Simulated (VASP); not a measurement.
# HRh6 in VASP: a series of runs, part 2 of 2

VASP 6.6.1.

## 3. Single point, PBE

INCAR

```
SYSTEM = HRh6
PREC = Accurate ; ENCUT = 520
EDIFF = 1E-6 ; ISMEAR = 0
SIGMA = 0.1 ; LREAL = .False.
LASPH = .True. ; NELM = 100
ALGO = Normal ; ISIF = 2
LWAVE = .False. ; LCHARG = .False.
LDIPOL = .True. ; IDIPOL = 3
DIPOL = 0.5 0.5 0.295 ; GGA = PE
NBANDS = 104
```

KPOINTS

```
Automatic mesh
0
Gamma
  5 5 1
  0 0 0
```

POSCAR

```
HRh6
1.0
    5.4163401145      0.0000000000      0.0000000000
    0.0000000000      5.4163401145      0.0000000000
    0.0000000000      0.0000000000     21.6737367085
Rh H
12 2
Direct
    0.2500000000      0.2500000000      0.1845551625
    0.2500000000      0.7500000000      0.1845551625
    0.7500000000      0.2500000000      0.1845551625
    0.7500000000      0.7500000000      0.1845551625
    0.0000000000      0.0000000000      0.2693761947
    0.0000000000      0.5000000000      0.2693761947
    0.5000000000      0.0000000000      0.2693761947
    0.5000000000      0.5000000000      0.2693761947
    0.2500000000      0.2500000000      0.3540569313
    0.2500000000      0.7500000000      0.3540569313
    0.7500000000      0.2500000000      0.3540569313
    0.7500000000      0.7500000000      0.3540569313
    0.4307650568      0.5000000000      0.4486414521
    0.5692349432      0.5000000000      0.4486414521
```

Potentials or basis: VASP PAW PBE potentials, release 64 (Rh_pv, H).

On the command line:

```bash
cat potpaw_PBE.64/Rh_pv/POTCAR potpaw_PBE.64/H/POTCAR > POTCAR
mpirun -np 1 vasp_std > vasp.out
```

OUTCAR:

```text
SYSTEM = HRh6
   PREC = Accurate
   ENCUT = 520
   EDIFF = 1E-6
   ISMEAR = 0
   LREAL = .False.
   LASPH = .True.
   NELM = 100
   ISIF = 2
   GGA = PE

 ion  position               nearest neighbor table
   1  0.250  0.250  0.185-   5 2.65   6 2.65   7 2.65   8 2.65   2 2.71   3 2.71   2 2.71   3 2.71

   2  0.250  0.750  0.185-   5 2.65   6 2.65   7 2.65   8 2.65   1 2.71   4 2.71   1 2.71   4 2.71

   3  0.750  0.250  0.185-   5 2.65   6 2.65   7 2.65   8 2.65   1 2.71   4 2.71   4 2.71   1 2.71
[... 15 lines left out ...]
  11  0.750  0.250  0.354-   5 2.65   6 2.65   7 2.65   8 2.65   9 2.71  12 2.71  12 2.71   9 2.71

  12  0.750  0.750  0.354-   5 2.65   6 2.65   7 2.65   8 2.65  10 2.71  11 2.71  11 2.71  10 2.71

  13  0.431  0.500  0.449-  14 0.75
  14  0.569  0.500  0.449-  13 0.75

  LATTYP: Found a simple tetragonal cell.
 ALAT       =     5.4163401145
 C/A-ratio  =     4.0015464779

  Lattice vectors:

 A1 = (   5.4163401145,   0.0000000000,   0.0000000000)
 A2 = (   0.0000000000,   5.4163401145,   0.0000000000)
 A3 = (   0.0000000000,   0.0000000000,  21.6737367085)

Analysis of symmetry for initial positions (statically):
=====================================================================
 Subroutine PRICEL returns:
 Original cell was already a primitive cell.

 Routine SETGRP: Setting up the symmetry group for a
 simple tetragonal supercell.

 Subroutine GETGRP returns: Found  4 space group operations
 (whereof  4 operations were pure point group operations)
 out of a pool of 16 trial point group operations.

The static configuration has the point symmetry C_2v.

Analysis of symmetry for dynamics (positions and initial velocities):
=====================================================================
 Subroutine PRICEL returns:
[... 157 lines left out ...]
 number of electron     182.0000092 magnetization

 dipolmoment           0.000000      0.000000     -0.052341 electrons x Angstroem

 Free energy of the ion-electron system (eV)
  ---------------------------------------------------
  ext. energy  EPLUGINS =         0.00000000
  ---------------------------------------------------
  free energy    TOTEN  =       -85.25590963 eV

  energy without entropy =      -85.15950668  energy(sigma->0) =      -85.20770815

 E-fermi :  -0.3513     XC(G=0):  -4.6847

 val. band max:       -0.3550513057   @ k =   0.4000   0.0000   0.0000
 cond. band min:      -0.3449605517   @ k =   0.0000   0.4000   0.0000
 fundamental gap:      0.0100907539
 Fermi energy:        -0.3513362962

 k-point     1 :       0.0000    0.0000    0.0000
  band No.  band energies     occupation
      1     -47.3912      2.00000
      2     -47.3911      2.00000
      3     -47.3310      2.00000
      4     -47.3269      2.00000
      5     -47.2394      2.00000
      6     -47.1911      2.00000
[... 943 lines left out ...]
    102       0.6606      0.00000
    103       1.3444      0.00000
 [bands above 103 left out]

------------------------ aborting loop because EDIFF is reached ----------------------------------------

 vacuum level on the upper side and lower side of the slab       (xc-potential included)        -0.278         0.063

  FORCE on cell =-STRESS in cart. coord.  units (eV):
  Direction    XX          YY          ZZ          XY          YZ          ZX
  --------------------------------------------------------------------------------------
  -------------------------------------------------------------------------------------
  Total       -6.2734185     -6.9759338      0.0015066      0.0000000      0.0000000      0.0000000
  in kB      -15.8077186    -17.5779121      0.0037964      0.0000000      0.0000000      0.0000000
  external PRESSURE =     -11.1272781 kB  Pullay stress =       0.0000000 kB

 VOLUME and BASIS-vectors are now :
 -----------------------------------------------------------------------------
  energy-cutoff  :      520.00
  volume of cell :      635.84
      direct lattice vectors                 reciprocal lattice vectors
     5.416340114  0.000000000  0.000000000     0.184626515  0.000000000  0.000000000
     0.000000000  5.416340114  0.000000000     0.000000000  0.184626515  0.000000000
     0.000000000  0.000000000 21.673736709     0.000000000  0.000000000  0.046138791

 POSITION                                       TOTAL-FORCE (eV/Angst)
 -----------------------------------------------------------------------------------
      1.35409      1.35409      4.00000        -0.025331     -0.015802      0.054282
      1.35409      4.06226      4.00000        -0.025331      0.015802      0.054282
      4.06226      1.35409      4.00000         0.025331     -0.015802      0.054282
      4.06226      4.06226      4.00000         0.025331      0.015802      0.054282
      0.00000      0.00000      5.83839         0.000000      0.000000      0.082773
      0.00000      2.70817      5.83839         0.000000      0.000000     -0.172682
      2.70817      0.00000      5.83839         0.000000      0.000000     -0.158707
      2.70817      2.70817      5.83839         0.000000      0.000000     -0.058890
      1.35409      1.35409      7.67374        -0.077768     -0.058949     -0.021355
      1.35409      4.06226      7.67374        -0.077768      0.058949     -0.021355
      4.06226      1.35409      7.67374         0.077768     -0.058949     -0.021355
      4.06226      4.06226      7.67374         0.077768      0.058949     -0.021355
      2.33317      2.70817      9.72374        -0.731420      0.000000      0.087900
      3.08317      2.70817      9.72374         0.731420      0.000000      0.087900
 -----------------------------------------------------------------------------------
    total drift:                               -0.000000      0.000000      0.001936

  FREE ENERGIE OF THE ION-ELECTRON SYSTEM (eV)
  ---------------------------------------------------
  free  energy   TOTEN  =       -85.2559096286 eV

  energy  without entropy=      -85.1595066794  energy(sigma->0) =      -85.20770815

 vacuum level on the upper side and lower side of the slab         4.198         4.533
```

OSZICAR:

```text
N       E                     dE             d eps       ncg     rms          rms(c)
DAV:   1     0.168647497354E+04    0.16865E+04   -0.11344E+05  2496   0.159E+03
DAV:   2    -0.258830226654E+02   -0.17124E+04   -0.16722E+04  2032   0.449E+02
DAV:   3    -0.885817342809E+02   -0.62699E+02   -0.57079E+02  2256   0.806E+01
[... 21 lines left out ...]
DAV:  25    -0.852558877226E+02   -0.12690E-04   -0.83852E-07  1248   0.130E-03    0.228E-03
DAV:  26    -0.852558969238E+02   -0.92012E-05   -0.22773E-07  1200   0.979E-04    0.171E-03
DAV:  27    -0.852559045662E+02   -0.76424E-05   -0.31132E-07  1248   0.107E-03    0.811E-04
DAV:  28    -0.852559092006E+02   -0.46344E-05   -0.19018E-07  1144   0.666E-04    0.505E-04
DAV:  29    -0.852559096286E+02   -0.42795E-06   -0.26704E-08  1096   0.402E-04
   1 F= -.85255910E+02 E0= -.85207708E+02  d E =-.964029E-01
```

stdout:

```text
POSCAR found type information on POSCAR RhH
 POSCAR found :  2 types and      14 ions
 scaLAPACK will be used
 LDA part: xc-table for (Slater+PW92), standard interpolation
 POSCAR, INCAR and KPOINTS ok, starting setup
 FFT: planning ... GRIDC
 FFT: planning ... GRID_SOFT
 FFT: planning ... GRID
 WAVECAR not read
 entering main loop
```

Wall time 30 min (1 thread of Intel Xeon 8481C, shared host); peak memory 0.78 GiB.

What came out:

| Item | Value |
| --- | --- |
| Free energy | -85.2559 eV |
| Largest force | 0.737 eV/Å |
| Band gap on the k mesh | zero (bands 91 and 92 overlap by 0.69 eV) |

Forces on the atoms (eV/Å):
```
Rh  -0.025 -0.016  0.054
Rh  -0.025  0.016  0.054
Rh   0.025 -0.016  0.054
Rh   0.025  0.016  0.054
Rh   0.000  0.000  0.083
Rh   0.000  0.000 -0.173
Rh   0.000  0.000 -0.159
Rh   0.000  0.000 -0.059
Rh  -0.078 -0.059 -0.021
Rh  -0.078  0.059 -0.021
Rh   0.078 -0.059 -0.021
Rh   0.078  0.059 -0.021
H   -0.731  0.000  0.088
H    0.731  0.000  0.088
```

The gap in the log of VASP goes by the Fermi energy; the results here count the filled bands.